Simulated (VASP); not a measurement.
A run of VASP 6.6.1:

The input INCAR:

```
SYSTEM = PbS2
  PREC = Accurate
  ENCUT = 500
  EDIFF = 1E-6
  ISMEAR = 0
  SIGMA = 0.05
  LREAL = .False.
  LASPH = .True.
  NELM = 120
  ALGO = Normal
  ISIF = 2
  LWAVE = .False.
  LCHARG = .False.
  GGA = PS
  NBANDS = 20
  GGA_COMPAT = .False.
```

Contents of KPOINTS:

```
regular mesh
0
Gamma
  10 10 10
  0 0 0
```

File POSCAR:

```
PbS2
1.0
    0.0000000000      3.2357396789      3.2357396789
    3.2357396789      0.0000000000      3.2357396789
    3.2357396789      3.2357396789      0.0000000000
Pb S
1 2
Direct
    0.0000000000      0.0000000000      0.0000000000
    0.2500000000      0.2500000000      0.2500000000
    0.7500000000      0.7500000000      0.7500000000
```

Potentials or basis: VASP PAW PBE potentials, release 64 (Pb_d, S).

Run with:

```bash
$ cat potpaw_PBE.64/Pb_d/POTCAR potpaw_PBE.64/S/POTCAR > POTCAR
$ mpirun -np 1 vasp_std > vasp.out
```

Hardware: 1 thread of Intel Xeon 8481C, on a shared host.

Estimate the wall time of this run.

Run time: 50 s on 1 thread of Intel Xeon 8481C (shared host), peak memory 0.23 GiB. Counts: scf iterations 13, k points 47.
